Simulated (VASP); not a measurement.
# TlCl in VASP: single point with PBEsol

Aim: the single point of TlCl with PBEsol.

All numbers are computed with VASP 6.6.1; they aren't measurements. Logs are shortened: lines on timing, memory, paths and dates and some standing lists are left out, and cuts for length are marked.

## Step 1: The cell of the first run

The cell holds a slab with vacuum, 14 atoms: a = 5.331 Å, b = 6.529 Å, c = 24.233 Å, α = 90.00°, β = 90.00°, γ = 90.00°.

## Step 2: Single point, PBEsol

Contents of INCAR:

```
PREC = Accurate
ENCUT = 400
EDIFF = 1E-6
ISMEAR = 0
SIGMA = 0.05
LREAL = F
LASPH = T
NELM = 120
ALGO = Normal
ISIF = 2
LWAVE = F
LCHARG = T
LDIPOL = T
IDIPOL = 3
DIPOL = 0.5 0.5 0.500
GGA = PS
LELF = T
LVHAR = T
LVACPOTAV = T
NBANDS = 83
GGA_COMPAT = F
NELMDL = -8
```

Contents of KPOINTS:

```
Automatic mesh
0
Gamma
  5 4 1
```

Contents of POSCAR:

```
TlCl
1.0
    5.3306014400      0.0000000000      0.0000000000
    0.0000000000      6.5286267750      0.0000000000
    0.0000000000      0.0000000000     24.2328725289
Tl Cl
7 7
Direct
    0.5000000000      0.6666666667      0.3094969443
    0.0000000000      0.3333333333      0.3729979629
    0.5000000000      0.0000000000      0.4364989814
    0.0000000000      0.6666666667      0.5000000000
    0.5000000000      0.3333333333      0.5635010186
    0.0000000000      0.0000000000      0.6270020371
    0.5000000000      0.6666666667      0.6905030557
    0.5000000000      0.1666666667      0.3094969443
    0.0000000000      0.8333333333      0.3729979629
    0.5000000000      0.5000000000      0.4364989814
    0.0000000000      0.1666666667      0.5000000000
    0.5000000000      0.8333333333      0.5635010186
    0.0000000000      0.5000000000      0.6270020371
    0.5000000000      0.1666666667      0.6905030557
```

Potentials or basis: VASP PAW PBE potentials, release 64 (Tl_d, Cl).

Started as:

```bash
$ cat potpaw_PBE.64/Tl_d/POTCAR potpaw_PBE.64/Cl/POTCAR > POTCAR
$ mpirun -np 1 vasp_std > vasp.out
```

OUTCAR:

```text
PREC = Accurate
   ENCUT = 400
   EDIFF = 1E-6
   ISMEAR = 0
   LREAL = F
   LASPH = T
   NELM = 120
   ISIF = 2
   GGA = PS
   NELMDL = -8

 ion  position               nearest neighbor table
   1  0.500  0.667  0.309-  10 3.26   8 3.26   8 3.26   9 3.26   9 3.26   3 3.77   2 3.77   2 3.77

   2  0.000  0.333  0.373-  10 3.26  10 3.26  11 3.26   9 3.26   9 3.26   8 3.26   8 3.26   3 3.77
                             3 3.77   4 3.77   1 3.77   1 3.77
   3  0.500  0.000  0.436-   9 3.26   9 3.26   8 3.26  10 3.26  10 3.26  11 3.26  11 3.26  12 3.26
                             2 3.77   2 3.77   1 3.77   4 3.77   4 3.77   5 3.77
   4  0.000  0.667  0.500-   9 3.26  13 3.26  11 3.26  11 3.26  12 3.26  12 3.26  10 3.26  10 3.26
                             6 3.77   2 3.77   3 3.77   3 3.77   5 3.77   5 3.77
   5  0.500  0.333  0.564-  13 3.26  13 3.26  14 3.26  12 3.26  12 3.26  11 3.26  11 3.26  10 3.26
                             6 3.77   6 3.77   7 3.77   4 3.77   4 3.77   3 3.77
   6  0.000  0.000  0.627-  12 3.26  12 3.26  11 3.26  13 3.26  13 3.26  14 3.26  14 3.26   5 3.77
                             5 3.77   4 3.77   7 3.77   7 3.77
   7  0.500  0.667  0.691-  12 3.26  14 3.26  14 3.26  13 3.26  13 3.26   5 3.77   6 3.77   6 3.77

   8  0.500  0.167  0.309-   3 3.26   1 3.26   1 3.26   2 3.26   2 3.26
   9  0.000  0.833  0.373-   3 3.26   3 3.26   4 3.26   2 3.26   2 3.26   1 3.26   1 3.26
  10  0.500  0.500  0.436-   2 3.26   2 3.26   1 3.26   3 3.26   3 3.26   4 3.26   4 3.26   5 3.26

  11  0.000  0.167  0.500-   2 3.26   6 3.26   4 3.26   4 3.26   5 3.26   5 3.26   3 3.26   3 3.26

  12  0.500  0.833  0.564-   6 3.26   6 3.26   7 3.26   5 3.26   5 3.26   4 3.26   4 3.26   3 3.26

  13  0.000  0.500  0.627-   5 3.26   5 3.26   4 3.26   6 3.26   6 3.26   7 3.26   7 3.26
  14  0.500  0.167  0.691-   5 3.26   7 3.26   7 3.26   6 3.26   6 3.26

  LATTYP: Found a simple orthorhombic cell.
 ALAT       =     5.3306014400
 B/A-ratio  =     1.2247448714
 C/A-ratio  =     4.5459921927

  Lattice vectors:

 A1 = (   5.3306014400,   0.0000000000,   0.0000000000)
 A2 = (   0.0000000000,   6.5286267750,   0.0000000000)
 A3 = (   0.0000000000,   0.0000000000,  24.2328725289)

Analysis of symmetry for initial positions (statically):
=====================================================================
 Subroutine PRICEL returns:
 Original cell was already a primitive cell.

 Routine SETGRP: Setting up the symmetry group for a
 simple orthorhombic supercell.

 Subroutine GETGRP returns: Found  4 space group operations
 (whereof  2 operations were pure point group operations)
 out of a pool of  8 trial point group operations.

The static configuration has the point symmetry C_1h.
[... 147 lines left out ...]
   LORBIT       =      0    0 simple, 1 ext, 2 COOP (PROOUT), +10 PAW based schemes
   GGA     = PS    functional components
   LHFCALC =     F    Hartree Fock is set to
   AEXX    =    0.0000 exact exchange contribution
   IVDW    =     0    specifies the selected vdW correction
   LEPSILON=     F    determine dielectric tensor
   LRPA    =     F    only Hartree local field effects (RPA)
 non-spin polarized calculation
 Gauss-broadening in eV      SIGMA  =   0.05
  energy-cutoff  :      400.00
  volume of cell :      843.34
 maximum number of plane-waves:     15359
 NGX is ok and might be reduce to    36

 dipolmoment           0.000000      0.000000      0.000000 electrons x Angstroem

 number of electron     140.0000013 magnetization

 dipolmoment           0.000000      0.000000     -0.000000 electrons x Angstroem

 Free energy of the ion-electron system (eV)
  ---------------------------------------------------
  ext. energy  EPLUGINS =         0.00000000
  ---------------------------------------------------
  free energy    TOTEN  =       -44.29565533 eV

  energy without entropy =      -44.29565533  energy(sigma->0) =      -44.29565533

 E-fermi :  -1.6214     XC(G=0):  -4.7863

 val. band max:       -1.8811913096   @ k =   0.4000   0.5000   0.0000
 cond. band min:       0.3691243840   @ k =   0.4000   0.5000   0.0000
 fundamental gap:      2.2503156936
 Fermi energy:        -1.6213826878

 k-point     1 :       0.0000    0.0000    0.0000
  band No.  band energies     occupation
      1     -15.6355      2.00000
      2     -15.4104      2.00000
      3     -15.2883      2.00000
      4     -15.2161      2.00000
      5     -15.1868      2.00000
      6     -14.6336      2.00000
[... 754 lines left out ...]
     81       3.0523      0.00000
     82       3.3340      0.00000
 [bands above 82 left out]

------------------------ aborting loop because EDIFF is reached ----------------------------------------

  FORCE on cell =-STRESS in cart. coord.  units (eV):
  Direction    XX          YY          ZZ          XY          YZ          ZX
  --------------------------------------------------------------------------------------
  -------------------------------------------------------------------------------------
  Total       -2.1305638     -4.0970473     -2.4486840      0.0000000     -0.5092035      0.0000000
  in kB       -4.0476428     -7.7835660     -4.6520071      0.0000000     -0.9673842      0.0000000
  external PRESSURE =      -5.4944053 kB  Pullay stress =       0.0000000 kB

 VOLUME and BASIS-vectors are now :
 -----------------------------------------------------------------------------
  energy-cutoff  :      400.00
  volume of cell :      843.34
      direct lattice vectors                 reciprocal lattice vectors
     5.330601440  0.000000000  0.000000000     0.187596092  0.000000000  0.000000000
     0.000000000  6.528626775  0.000000000     0.000000000  0.153171568  0.000000000
     0.000000000  0.000000000 24.232872529     0.000000000  0.000000000  0.041266259

 POSITION                                       TOTAL-FORCE (eV/Angst)
 -----------------------------------------------------------------------------------
      2.66530      4.35242      7.50000         0.000000      0.220055      0.288751
      0.00000      2.17621      9.03881         0.000000     -0.284930     -0.079821
      2.66530      0.00000     10.57762         0.000000      0.049551     -0.111025
      0.00000      4.35242     12.11644         0.000000     -0.000000     -0.000000
      2.66530      2.17621     13.65525         0.000000     -0.049551      0.111025
      0.00000      0.00000     15.19406         0.000000      0.284930      0.079821
      2.66530      4.35242     16.73287         0.000000     -0.220055     -0.288751
      2.66530      1.08810      7.50000         0.000000      0.102821      0.182111
      0.00000      5.44052      9.03881         0.000000     -0.173791     -0.136768
      2.66530      3.26431     10.57762         0.000000      0.065375     -0.141920
      0.00000      1.08810     12.11644         0.000000     -0.000000     -0.000000
      2.66530      5.44052     13.65525         0.000000     -0.065375      0.141920
      0.00000      3.26431     15.19406         0.000000      0.173791      0.136768
      2.66530      1.08810     16.73287         0.000000     -0.102821     -0.182111
 -----------------------------------------------------------------------------------
    total drift:                                0.000000     -0.000002      0.000000

  FREE ENERGIE OF THE ION-ELECTRON SYSTEM (eV)
  ---------------------------------------------------
  free  energy   TOTEN  =       -44.2956553284 eV

  energy  without entropy=      -44.2956553284  energy(sigma->0) =      -44.29565533

 vacuum level on the upper side and lower side of the slab         3.812         3.812
```

OSZICAR:

```text
N       E                     dE             d eps       ncg     rms          rms(c)
DAV:   1     0.864977189058E+03    0.86498E+03   -0.55237E+04  1734   0.112E+03
DAV:   2     0.613665864959E+02   -0.80361E+03   -0.77494E+03  1804   0.256E+02
DAV:   3    -0.432844090903E+02   -0.10465E+03   -0.10303E+03  1676   0.742E+01
[... 20 lines left out ...]
DAV:  24    -0.442956121780E+02   -0.63943E-04   -0.28566E-06  1304   0.250E-03    0.979E-04
DAV:  25    -0.442956457400E+02   -0.33562E-04   -0.20978E-06  1280   0.218E-03    0.866E-04
DAV:  26    -0.442956522539E+02   -0.65138E-05   -0.25711E-07  1110   0.923E-04    0.573E-04
DAV:  27    -0.442956546193E+02   -0.23655E-05   -0.10230E-07  1041   0.530E-04    0.381E-04
DAV:  28    -0.442956553284E+02   -0.70904E-06   -0.31354E-08  1041   0.358E-04
   1 F= -.44295655E+02 E0= -.44295655E+02  d E =-.560761E-14
```

stdout:

```text
POSCAR found type information on POSCAR TlCl
 POSCAR found :  2 types and      14 ions
 scaLAPACK will be used
 -----------------------------------------------------------------------------
[... 23 lines left out ...]
|     Did not find any points to average over, which means that no vacuum     |
|     field-free region was found. Please increase the size of  your cell     |
|     in the dimension of the dipole correction to obtain accurate            |
|     workfunction values.                                                    |
|                                                                             |
 -----------------------------------------------------------------------------
```

Run time: 11 min. Hardware: 1 thread of Oxide Virtual Turin-like, shared host; peak memory 0.72 GiB.

Results:

| Quantity | Value |
| --- | --- |
| Free energy | -44.2957 eV |
| Largest force | 0.363 eV/Å |
| Band gap on the k mesh | 2.25 eV |

Forces on the atoms (eV/Å):
```
Tl   0.000  0.220  0.289
Tl   0.000 -0.285 -0.080
Tl   0.000  0.050 -0.111
Tl   0.000  0.000  0.000
Tl   0.000 -0.050  0.111
Tl   0.000  0.285  0.080
Tl   0.000 -0.220 -0.289
Cl   0.000  0.103  0.182
Cl   0.000 -0.174 -0.137
Cl   0.000  0.065 -0.142
Cl   0.000  0.000  0.000
Cl   0.000 -0.065  0.142
Cl   0.000  0.174  0.137
Cl   0.000 -0.103 -0.182
```

Caveat: the PAW data sets were made with another functional, which shifts forces and pressure a little; spin-orbit coupling is left out, which moves the levels of the heavy elements.
